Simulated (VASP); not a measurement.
# ZrMo59S119 (a cell with a defect) in VASP: further runs, part 2 of 2

VASP 6.6.1. The steps go on from the part before.

## (3) Single point, PBE

The input, INCAR:

```
PREC = Accurate
ENCUT = 400
EDIFF = 1E-6
ISMEAR = -1
SIGMA = 0.01
LREAL = Auto
LASPH = True
NELM = 120
ALGO = Normal
ISIF = 2
LWAVE = False
LCHARG = True
GGA = PE
LELF = True
LVHAR = True
NELECT = 1550.0
NBANDS = 871
GGA_COMPAT = False
LUSENCCL = False
```

The input, KPOINTS:

```
regular mesh
0
Gamma
  1 1 1
```

The input, POSCAR:

```
ZrMo59S119
1.0
   15.6116446600      0.0000001400      0.0000000000
   -0.0000001500     16.2240970400      0.0000000000
    0.0000000000      0.0000000000     12.0827026900
Mo S Zr
59 119 1
Direct
   -0.0000695613      0.2220323258      0.2519520738
    0.1000835621      0.0555681456      0.2515384246
    0.0000238935      0.1110753958      0.7503903913
    0.1000981047      0.2777761360      0.7501816632
    0.0008733919      0.5557042699      0.2515276655
    0.0999310510      0.3890800807      0.2522007764
[... 171 lines left out ...]
    0.9004140466      0.9447037229      0.1206507383
    0.6004234844      0.5547230699      0.2478714470
```

Potentials or basis: VASP PAW PBE potentials, release 64 (Mo_sv, S, Zr_sv).

The run is started by

```
$ cat potpaw_PBE.64/Mo_sv/POTCAR potpaw_PBE.64/S/POTCAR potpaw_PBE.64/Zr_sv/POTCAR > POTCAR
$ mpirun -np 1 vasp_gam > vasp.out
```

It took 6.2 min on 1 × NVIDIA H100 80GB with 1 thread of AMD EPYC 7R13 (Zen 3), shared host; peak memory 2.5 GiB.

The run converged. Its results:

```
Free energy   : -1310.4409 eV
Largest force : 0.031 eV/Å
```

Levels at points of the mesh, in eV from the Fermi level:
```csv
k point,band 771,band 772,band 773,band 774,band 775,band 776,band 777,band 778,band 779,band 780
"(0.00, 0.00, 0.00)",-0.29,-0.25,-0.17,-0.08,-0.05,0.05,0.53,1.05,1.38,1.39
```

Caveat: the k points lie up to 0.52 Å⁻¹ apart; the cell carries a net charge on a neutralising background, which shifts energy and pressure; the cell is charged against a uniform background, so pressure and absolute levels hang on convention.

## (4) Single point, PBE

The input, INCAR:

```
PREC     = Accurate       # precision mode
ENCUT    = 400            # plane-wave cutoff, eV
EDIFF    = 1E-6           # SCF threshold, eV
ISMEAR   = -1             # smearing method
SIGMA    = 0.01           # smearing width, eV
LREAL    = Auto         
LASPH    = True           # aspherical terms in the spheres
NELM     = 120            # most SCF steps
ALGO     = Normal         # electronic algorithm
ISIF     = 2              # what is computed and relaxed
LWAVE    = False          # write WAVECAR
LCHARG   = False          # write CHGCAR
GGA      = PE             # functional
NELECT   = 1550.0       
NBANDS   = 871            # bands
GGA_COMPAT= False        
LUSENCCL = False
```

The input, KPOINTS:

```
Automatic mesh
0
Gamma
  1 1 1
```

The input, POSCAR:

```
ZrMo59S119
1.0
   15.6116446600      0.0000001400      0.0000000000
   -0.0000001500     16.2240970400      0.0000000000
    0.0000000000      0.0000000000     12.0827026900
Mo S Zr
59 119 1
Direct
   -0.0005476019      0.2216795789      0.2497451172
    0.1002168601      0.0546236862      0.2496708789
   -0.0000890991      0.1110112320      0.7497652829
    0.0997508639      0.2776400422      0.7497486475
    0.0001020446      0.5553756229      0.2502903595
    0.0981170204      0.3878777334      0.2504443813
[... 171 lines left out ...]
    0.9020583320      0.9447056336      0.1192328436
    0.6053556360      0.5525293576      0.2557543688
```

The run is started by

```
$ cat potpaw_PBE.64/Mo_sv/POTCAR potpaw_PBE.64/S/POTCAR potpaw_PBE.64/Zr_sv/POTCAR > POTCAR
$ mpirun -np 1 vasp_gam > vasp.out
```

Run time: 4.6 min. Hardware: 1 × NVIDIA H100 80GB with 1 thread of AMD EPYC 7R13 (Zen 3), shared host; peak memory 2.4 GiB.

Results (log left out):

```yaml
Free_energy: -1310.0965 eV
Largest_force: 0.876 eV/Å
```

Levels at points of the mesh, in eV from the Fermi level:
| k point | band 773 | band 774 | band 775 | band 776 | band 777 | band 778 |
| --- | --- | --- | --- | --- | --- | --- |
| (0.00, 0.00, 0.00) | -0.26 | -0.21 | -0.18 | 0.18 | 0.42 | 0.75 |

Caveat: the k points lie up to 0.52 Å⁻¹ apart; the cell carries a net charge on a neutralising background, which shifts energy and pressure; the cell is charged against a uniform background, so pressure and absolute levels hang on convention.

## (5) Single point, PBE

The input, INCAR:

```
  PREC = Accurate
  ENCUT = 400
  EDIFF = 1E-6
  ISMEAR = -1
  SIGMA = 0.01
  LREAL = Auto
  LASPH = T
  NELM = 120
  ALGO = Normal
  ISIF = 2
  LWAVE = F
  LCHARG = F
  GGA = PE
  NELECT = 1550.0
  NBANDS = 871
  GGA_COMPAT = F
  LUSENCCL = F
```

The input, KPOINTS:

```
regular mesh
0
Gamma
  1 1 1
```

The input, POSCAR:

```
ZrMo59S119
1.0
   15.6116446600      0.0000001400      0.0000000000
   -0.0000001500     16.2240970400      0.0000000000
    0.0000000000      0.0000000000     12.0827026900
Mo S Zr
59 119 1
Direct
   -0.0006971057      0.2215479229      0.2501036463
    0.1002225609      0.0541334278      0.2500918940
   -0.0001055612      0.1109941586      0.7501364746
    0.0996442768      0.2775930750      0.7501094112
   -0.0004414600      0.5553067131      0.2500988461
    0.0973261364      0.3872600719      0.2502635443
[... 171 lines left out ...]
    0.9029583653      0.9450204739      0.1195455220
    0.6080925033      0.5509767288      0.2569363064
```

The run is started by

```
$ cat potpaw_PBE.64/Mo_sv/POTCAR potpaw_PBE.64/S/POTCAR potpaw_PBE.64/Zr_sv/POTCAR > POTCAR
$ mpirun -np 1 vasp_gam > vasp.out
```

Run time: 4.5 min. Hardware: 1 × NVIDIA H100 80GB with 1 thread of AMD EPYC 7R13 (Zen 3), shared host; peak memory 2.4 GiB.

It converged, with:

```
Free energy   : -1308.7723 eV
Largest force : 2.611 eV/Å
```

Levels at points of the mesh, in eV from the Fermi level:
```tsv
k point	band 771	band 772	band 773	band 774	band 775	band 776	band 777	band 778	band 779	band 780
(0.00, 0.00, 0.00)	-0.57	-0.53	-0.41	-0.34	-0.18	0.18	0.34	0.78	0.88	1.06
```

Caveat: the k points lie up to 0.52 Å⁻¹ apart; the cell carries a net charge on a neutralising background, which shifts energy and pressure; the cell is charged against a uniform background, so pressure and absolute levels hang on convention.

## (6) Single point, PBE

The input, INCAR:

```
PREC = Accurate
ENCUT = 400
EDIFF = 1E-6
ISMEAR = -1
SIGMA = 0.01
LREAL = Auto
LASPH = True
NELM = 120
ALGO = Normal
ISIF = 2
LWAVE = False
LCHARG = False
GGA = PE
NELECT = 1550.0
NBANDS = 871
GGA_COMPAT = False
LUSENCCL = False
```

The input, KPOINTS:

```
Automatic mesh
0
Gamma
  1 1 1
```

The input, POSCAR:

```
ZrMo59S119
1.0
   15.6116446600      0.0000001400      0.0000000000
   -0.0000001500     16.2240970400      0.0000000000
    0.0000000000      0.0000000000     12.0827026900
Mo S Zr
59 119 1
Direct
   -0.0006937749      0.2215471833      0.2509939273
    0.1002207674      0.0541379273      0.2510051830
   -0.0001051768      0.1109946517      0.7509708906
    0.0996444690      0.2775931982      0.7509990300
   -0.0004395384      0.5553099798      0.2510053485
    0.0973313889      0.3872624757      0.2508415607
[... 171 lines left out ...]
    0.9029994244      0.9450535728      0.1205027581
    0.6081299113      0.5509562038      0.2441971036
```

Potentials or basis: VASP PAW PBE potentials, release 64 (Mo_sv, S, Zr_sv).

The run is started by

```
$ cat potpaw_PBE.64/Mo_sv/POTCAR potpaw_PBE.64/S/POTCAR potpaw_PBE.64/Zr_sv/POTCAR > POTCAR
$ mpirun -np 1 vasp_gam > vasp.out
```

OUTCAR:

```text
PREC = Accurate
   ENCUT = 400
   EDIFF = 1E-6
   ISMEAR = -1
   LREAL = Auto
   LASPH = True
   NELM = 120
   ISIF = 2
   GGA = PE
   NELECT = 1550.0

 ion  position               nearest neighbor table
   1  0.999  0.222  0.251-  67 2.38  63 2.38  62 2.39  66 2.39 162 2.39 158 2.39  49 3.09   6 3.09
                            13 3.10  48 3.10   2 3.14  53 3.14
   2  0.100  0.054  0.251-  90 2.38  86 2.38  83 2.39  79 2.39  62 2.39  66 2.39  13 3.09   9 3.09
[... 1276 lines left out ...]
  Total      123.1800508    127.8511786     57.7460407      3.9756334     -0.1707137      0.2286051
  in kB       64.4878175     66.9332690     30.2314872      2.0813429     -0.0893729      0.1196805
  external PRESSURE =      53.8841912 kB  Pullay stress =       0.0000000 kB

 VOLUME and BASIS-vectors are now :
 -----------------------------------------------------------------------------
  energy-cutoff  :      400.00
  volume of cell :     3060.37
      direct lattice vectors                 reciprocal lattice vectors
    15.611644660  0.000000140  0.000000000     0.064054750  0.000000001 -0.000000000
    -0.000000150 16.224097040  0.000000000    -0.000000001  0.061636712  0.000000000
     0.000000000  0.000000000 12.082702690     0.000000000 -0.000000000  0.082762940

 POSITION                                       TOTAL-FORCE (eV/Angst)
 -----------------------------------------------------------------------------------
     15.60081      3.59440      3.03269         0.005466      0.001235      0.001537
      1.56461      0.87834      3.03282        -0.003571      0.011524      0.002382
     15.61000      1.80079      9.07376         0.001031      0.000808     -0.000129
      1.55561      4.50370      9.07410         0.002110      0.000268      0.001782
     15.60478      9.00940      3.03282         0.010343     -0.001630      0.002076
      1.51950      6.28298      3.03084         0.014606      0.005697     -0.005583
[... 171 lines left out ...]
     14.09731     15.33264      1.45600        -0.007116     -0.003036      0.016160
      9.49391      8.93877      2.95056         0.129239     -0.038271     -0.330126
 -----------------------------------------------------------------------------------
    total drift:                               -0.000265      0.006369     -0.011943

  FREE ENERGIE OF THE ION-ELECTRON SYSTEM (eV)
  ---------------------------------------------------
  free  energy   TOTEN  =     -1308.7736041714 eV

  energy  without entropy=    -1308.7736041628  energy(sigma->0) =    -1308.77360417
```

OSZICAR:

```text
N       E                     dE             d eps       ncg     rms          rms(c)
DAV:   1     0.194133309376E+05    0.19413E+05   -0.83615E+05  1958   0.148E+03
DAV:   2     0.696120948332E+03   -0.18717E+05   -0.18260E+05  2101   0.459E+02
DAV:   3    -0.127424649733E+04   -0.19704E+04   -0.18953E+04  2180   0.129E+02
[... 12 lines left out ...]
DAV:  16    -0.130877352539E+04   -0.13303E-03   -0.11614E-03  2228   0.429E-02    0.189E-01
DAV:  17    -0.130877358708E+04   -0.61692E-04   -0.28343E-04  2276   0.220E-02    0.910E-02
DAV:  18    -0.130877359964E+04   -0.12557E-04   -0.79518E-05  2220   0.128E-02    0.590E-02
DAV:  19    -0.130877360270E+04   -0.30634E-05   -0.32703E-05  2116   0.728E-03    0.360E-02
DAV:  20    -0.130877360464E+04   -0.19409E-05   -0.14368E-05  2068   0.470E-03    0.175E-02
DAV:  21    -0.130877360417E+04    0.46976E-06   -0.53988E-06  1660   0.299E-03
   1 F= -.13087736E+04 E0= -.13087736E+04  d E =-.857967E-08
```

stdout:

```text
Offloading initialized ...    1 GPUs detected
 POSCAR found type information on POSCAR MoS Zr
 POSCAR found :  3 types and     179 ions
 scaLAPACK will be used selectively (only on CPU)
 LDA part: xc-table for (Slater+PW92), standard interpolation
 POSCAR, INCAR and KPOINTS ok, starting setup
 FFT: planning ... GRIDC
 FFT: planning ... GRID_SOFT
 FFT: planning ... GRID
 WAVECAR not read
 entering main loop
 the old and the new charge density differ
 old charge density:  1552.00000 new 1550.00003
    0.196E+02
```

Run time: 4.1 min. Hardware: 1 × NVIDIA H100 80GB with 1 thread of AMD EPYC 7R13 (Zen 3), shared host; peak memory 2.4 GiB.

Results:

- Free energy: -1308.7736 eV
- Largest force: 2.602 eV/Å

Caveat: the k points lie up to 0.52 Å⁻¹ apart; the cell carries a net charge on a neutralising background, which shifts energy and pressure; the cell is charged against a uniform background, so pressure and absolute levels hang on convention.
